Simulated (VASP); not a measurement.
BIr:

```xyz
2
Lattice="2.7359 0.0000 0.0000 0.0000 2.7359 0.0000 0.0000 0.0000 2.7359" Properties=species:S:1:pos:R:3 pbc="T T T"
B     1.3680    1.3680    1.3680
Ir    0.0000    0.0000    0.0000
```

- Program: VASP 6.6.1
- Task: relaxation of cell and atoms
- Functional: LDA
- Potentials or basis: VASP PAW LDA potentials, release 64 (B, Ir)
- Cutoff: 500 eV
- k mesh: 10 × 10 × 10
- Occupations: fermi-dirac, width 0.05 eV
- Spin: no spin polarisation
- Hubbard terms: Ir d U = 4.0 eV

At the start: pressure -25.4 GPa; volume 10.24 Å³/atom.

Where does the relaxation end?

Over 7 steps the energy falls by 65.0 meV/atom and the volume is 9.48 Å³/atom (-7.5 %); space group Pm-3m (No. 221, to 0.1 Å) before and after.

The path:
| step | energy change (eV) | largest force (eV/Å) | pressure (GPa) | volume (Å³) |
| --- | --- | --- | --- | --- |
| 1 | 0.0000 | 0.0000 | -25.44 | 20.48 |
| 2 | 0.6040 | 0.0000 | 93.29 | 16.03 |
| 3 | -0.1296 | 0.0000 | -1.76 | 19.04 |
| 4 | -0.1300 | 0.0000 | -0.35 | 18.97 |
| 5 | -0.1300 | 0.0000 | 0.25 | 18.94 |
| 6 | -0.1300 | 0.0000 | -0.49 | 18.97 |
| 7 | -0.1301 | 0.0000 | 0.00 | 18.95 |

Final structure:
```yaml
crystal:
  lattice:
    - [2.66609, 0.00000, 0.00000]
    - [0.00000, 2.66609, 0.00000]
    - [0.00000, 0.00000, 2.66609]
  atoms:
    - { symbol: B, position: [0.50000, 0.50000, 0.50000] }
    - { symbol: Ir, position: [0.00000, 0.00000, 0.00000] }
```

Caveat: U without spin polarisation on a metal has little footing; the U is typed as a test and isn't derived for this compound.

Time and hardware: the LDA+U cell relaxation behind this (2 atoms in its input) took 72 s of wall time on one MPI rank of Intel Xeon 8259CL. Launch command: `mpirun -np 1 vasp_std > vasp.out`. The host was shared with other jobs, which can slow a run.
